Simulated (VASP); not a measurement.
# Ru: relaxation of cell and atoms with PBE

Ru:

```xyz
2
Lattice="3.2613 0.0000 0.0000 0.3445 2.7934 0.0000 0.7126 0.9306 3.4810" Properties=species:S:1:pos:R:3 pbc="T T T"
Ru    3.0482    0.9708    1.8254
Ru    1.1212    1.1358    2.9897
```

The cell was generated, and may not be a known phase.

- Program: VASP 6.6.1
- Task: relaxation of cell and atoms
- Functional: PBE
- Potentials or basis: VASP PAW PBE potentials, release 64 (Ru_pv)
- Cutoff: 500 eV
- k mesh: 6 × 6 × 6
- Occupations: gaussian, width 0.1 eV
- Spin: no spin polarisation
- Dipole correction: no
- Second try: crashed
- Further INCAR settings: ALGO = All; EDIFF = 1e-07; IBRION = 2; EDIFFG = -0.04; NSW = 90; ISIF = 3

- Relaxed volume: 13.83 Å³/atom
- Relaxed cell: a = 2.706 Å, b = 2.704 Å, c = 4.644 Å, α = 54.48°, β = 89.94°, γ = 89.93°
- Space group after relaxing (to 0.1 Å): Fm-3m (No. 225)
- Pressure after relaxing: -0.1 GPa
- Largest force after relaxing: 0.020 eV/Å
- Band gap on the k mesh: zero (bands 14 and 15 overlap by 2.83 eV)

Forces in eV/Å, atoms in the order of the input:
```
Ru   0.002 -0.019 -0.002
Ru  -0.002  0.019  0.002
```

Stress tensor (GPa, compression positive):
```
 0.08 -0.02 -0.02
-0.02 -0.02 -0.02
-0.02 -0.02 -0.22
```

Final structure:
```
CELL_PARAMETERS angstrom
2.69641 -0.11910 -0.18838
0.16478 2.61814 0.65604
0.38086 1.68216 4.31235
ATOMIC_POSITIONS crystal
Ru 0.72232 0.14835 0.44147
Ru 0.22292 0.14495 0.94174
```

Levels at points of the mesh, in eV from the Fermi level:
```tsv
k point	band 11	band 12	band 13	band 14	band 15	band 16	band 17	band 18
(0.00, 0.00, 0.00)	-2.63	-2.52	-0.32	-0.12	1.54	2.10	2.11	3.70
(0.50, 0.00, 0.00)	-3.18	-3.17	-1.35	-1.35	-0.39	-0.38	3.98	3.99
(0.00, 0.50, 0.00)	-2.65	-2.63	0.92	0.95	1.56	1.56	1.63	1.64
(0.50, 0.50, 0.00)	-3.45	-3.45	-0.53	-0.53	2.02	2.02	10.27	10.29
(0.00, 0.00, 0.50)	-1.36	-1.35	-0.82	-0.81	-0.81	-0.81	0.54	0.55
(0.50, 0.00, 0.50)	-2.65	-2.64	0.93	0.93	1.56	1.56	1.63	1.64
(0.00, 0.50, 0.50)	-3.19	-3.16	-1.36	-1.35	-0.43	-0.35	3.96	4.02
(0.50, 0.50, 0.50)	1.56	1.56	2.01	2.02	2.16	2.16	3.42	3.45
```

Run time: 7.1 min on 4 MPI ranks on Intel(R) Xeon(R) 6975P-C (Granite Rapids), with other jobs on the host, peak memory 0.25 GiB a rank.

Caveat: the k points lie up to 0.39 Å⁻¹ apart in the final cell, too coarse for converged energies and pressures of a metal; a cell axis changed by over 15 % at a fixed basis, so the end point is rough.
